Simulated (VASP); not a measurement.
# GeOs2 in VASP: further runs, part 2 of 2

VASP 6.6.1.

## (3) Single point, PBEsol (atom 1 (Os) moved 0.05 Å along y)

File INCAR:

```
SYSTEM = GeOs2
PREC = Accurate
ENCUT = 520
EDIFF = 1E-6
ISMEAR = 0
SIGMA = 0.05
LREAL = .False.
LASPH = .True.
NELM = 80
ALGO = Fast
ISIF = 2
LWAVE = .False.
LCHARG = .False.
GGA = PS
NBANDS = 22
```

File KPOINTS:

```
regular mesh
0
Gamma
  10 10 10
  0 0 0
```

File POSCAR:

```
GeOs2
1.0
    0.0000000000      2.8654562557      2.8654562557
    2.8654562557      0.0000000000      2.8654562557
    2.8654562557      2.8654562557      0.0000000000
Os Ge
2 1
Direct
    0.2587246141      0.2412753859      0.2587246141
    0.7500000000      0.7500000000      0.7500000000
    0.0000000000      0.0000000000      0.0000000000
```

Potentials or basis: VASP PAW PBE potentials, release 64 (Os, Ge_d).

Command:

```
$ cat potpaw_PBE.64/Os/POTCAR potpaw_PBE.64/Ge_d/POTCAR > POTCAR
$ mpirun -np 1 vasp_std > vasp.out
```

OUTCAR:

```text
SYSTEM = GeOs2
   PREC = Accurate
   ENCUT = 520
   EDIFF = 1E-6
   ISMEAR = 0
   LREAL = .False.
   LASPH = .True.
   NELM = 80
   ISIF = 2
   GGA = PS

 ion  position               nearest neighbor table
   1  0.259  0.241  0.259-   3 2.45   3 2.45   3 2.51   3 2.51   2 2.82   2 2.87   2 2.87   2 2.87
                             2 2.87   2 2.92
   2  0.750  0.750  0.750-   3 2.48   3 2.48   3 2.48   3 2.48   1 2.82   1 2.87   1 2.87   1 2.87
                             1 2.87   1 2.92
   3  0.000  0.000  0.000-   1 2.45   1 2.45   2 2.48   2 2.48   2 2.48   2 2.48   1 2.51   1 2.51

  LATTYP: Found a face centered cubic cell.
 ALAT       =     5.7309125114

  Lattice vectors:

 A1 = (   0.0000000000,   2.8654562557,   2.8654562557)
 A2 = (   2.8654562557,   0.0000000000,   2.8654562557)
 A3 = (   2.8654562557,   2.8654562557,   0.0000000000)

Analysis of symmetry for initial positions (statically):
=====================================================================
 Subroutine PRICEL returns:
 Original cell was already a primitive cell.

 Routine SETGRP: Setting up the symmetry group for a
 face centered cubic supercell.

 Subroutine GETGRP returns: Found  4 space group operations
 (whereof  4 operations were pure point group operations)
 out of a pool of 48 trial point group operations.

The static configuration has the point symmetry C_2v.

Analysis of symmetry for dynamics (positions and initial velocities):
=====================================================================
 Subroutine PRICEL returns:
 Original cell was already a primitive cell.

 Routine SETGRP: Setting up the symmetry group for a
 face centered cubic supercell.

 Subroutine GETGRP returns: Found  4 space group operations
 (whereof  4 operations were pure point group operations)
 out of a pool of 48 trial point group operations.

The dynamic configuration has the point symmetry C_2v.

[... 116 lines left out ...]
   EFERMI_NEDOS =   21; number of points for ismear=-14 and -15
   IALGO  =     68    algorithm
   IMIX   =      4    mixing-type and parameters
     AMIX     =   0.40;   BMIX     =  1.00
     AMIX_MAG =   1.60;   BMIX_MAG =  1.00
  volume/ion in A,a.u.               =      15.69       105.85
  Fermi-wavevector in a.u.,A,eV,Ry     =   1.409002  2.662627 27.011447  1.985285
  Thomas-Fermi vector in A             =   2.531102
   LORBIT       =      0    0 simple, 1 ext, 2 COOP (PROOUT), +10 PAW based schemes
   GGA     = PS    functional components
   LHFCALC =     F    Hartree Fock is set to
   AEXX    =    0.0000 exact exchange contribution
   IVDW    =     0    specifies the selected vdW correction
   LEPSILON=     F    determine dielectric tensor
   LRPA    =     F    only Hartree local field effects (RPA)
 non-spin polarized calculation
 RMM-DIIS sequential band-by-band and
 Gauss-broadening in eV      SIGMA  =   0.05
  energy-cutoff  :      520.00
  volume of cell :       47.06
 maximum number of plane-waves:      1295
   NGX = 15   NGY = 15   NGZ = 15

 number of electron      29.9999996 magnetization

 Free energy of the ion-electron system (eV)
  ---------------------------------------------------
  ext. energy  EPLUGINS =         0.00000000
  ---------------------------------------------------
  free energy    TOTEN  =       -27.12444821 eV

  energy without entropy =      -27.11945159  energy(sigma->0) =      -27.12194990

 E-fermi :   7.4202     XC(G=0): -12.9452

 val. band max:        7.4128846666   @ k =   0.2000   0.1000   0.0000
 cond. band min:       7.4219571750   @ k =  -0.3000   0.4000   0.1000
 fundamental gap:      0.0090725085
 Fermi energy:         7.4201827650

 k-point     1 :       0.0000    0.0000    0.0000
  band No.  band energies     occupation
      1     -16.6802      2.00000
      2     -16.6788      2.00000
      3     -16.6761      2.00000
      4     -16.6405      2.00000
      5     -16.6402      2.00000
      6      -4.7926      2.00000
[... 589 lines left out ...]
     21      16.4453      0.00000
     22      16.9709      0.00000

 [... further k-points ...]

------------------------ aborting loop because EDIFF is reached ----------------------------------------

  FORCE on cell =-STRESS in cart. coord.  units (eV):
  Direction    XX          YY          ZZ          XY          YZ          ZX
  --------------------------------------------------------------------------------------
  -------------------------------------------------------------------------------------
  Total        0.2543690      0.2860461      0.2543690      0.0000000      0.0000000     -0.7554356
  in kB        8.6609091      9.7394675      8.6609091      0.0000000      0.0000000    -25.7215243
  external PRESSURE =       9.0204285 kB  Pullay stress =       0.0000000 kB

 VOLUME and BASIS-vectors are now :
 -----------------------------------------------------------------------------
  energy-cutoff  :      520.00
  volume of cell :       47.06
      direct lattice vectors                 reciprocal lattice vectors
     0.000000000  2.865456256  2.865456256    -0.174492282  0.174492282  0.174492282
     2.865456256  0.000000000  2.865456256     0.174492282 -0.174492282  0.174492282
     2.865456256  2.865456256  0.000000000     0.174492282  0.174492282 -0.174492282

 POSITION                                       TOTAL-FORCE (eV/Angst)
 -----------------------------------------------------------------------------------
      1.43273      1.48273      1.43273         0.000000     -0.442575      0.000000
      4.29818      4.29818      4.29818        -0.000000      0.016983     -0.000000
      0.00000      0.00000      0.00000         0.000000      0.425592      0.000000
 -----------------------------------------------------------------------------------
    total drift:                                0.000000     -0.000160     -0.000000

  FREE ENERGIE OF THE ION-ELECTRON SYSTEM (eV)
  ---------------------------------------------------
  free  energy   TOTEN  =       -27.1244482058 eV

  energy  without entropy=      -27.1194515877  energy(sigma->0) =      -27.12194990
```

It took 5.4 min on 1 thread of Intel Xeon 8259CL, shared host; peak memory 0.3 GiB.

Results:

| Property | Result |
| --- | --- |
| Free energy | -27.1244 eV |
| Pressure | 0.9 GPa |
| Largest force | 0.443 eV/Å |
| Band gap on the k mesh | zero (bands 15 and 16 overlap by 3.73 eV) |

Forces in eV/Å, atoms in the order of the input:
```
Os   0.000 -0.443  0.000
Os   0.000  0.017  0.000
Ge   0.000  0.426  0.000
```

Levels at points of the mesh, in eV from the Fermi level:
| k point | band 12 | band 13 | band 14 | band 15 | band 16 | band 17 | band 18 | band 19 |
| --- | --- | --- | --- | --- | --- | --- | --- | --- |
| (0.00, 0.00, 0.00) | 0.76 | 0.76 | 0.82 | 2.43 | 2.69 | 2.70 | 6.09 | 6.13 |
| (0.50, 0.00, 0.00) | -1.63 | -1.58 | -1.51 | -1.31 | -1.30 | -1.16 | 5.56 | 6.30 |
| (0.00, 0.50, 0.00) | -1.68 | -1.56 | -1.37 | -1.30 | -1.17 | -1.03 | 5.49 | 6.46 |
| (0.50, 0.50, 0.00) | -2.98 | -0.94 | -0.93 | 0.20 | 0.22 | 1.03 | 2.55 | 3.08 |
| (0.50, 0.00, 0.50) | -2.91 | -0.93 | -0.91 | 0.15 | 0.28 | 1.00 | 2.55 | 3.09 |

Caveat: the cell differs from its parent crystal (atom 1 (Os) moved 0.05 Å along y); the PAW data sets were made with another functional, which shifts forces and pressure a little; spin-orbit coupling is left out, which moves the levels of the heavy elements.
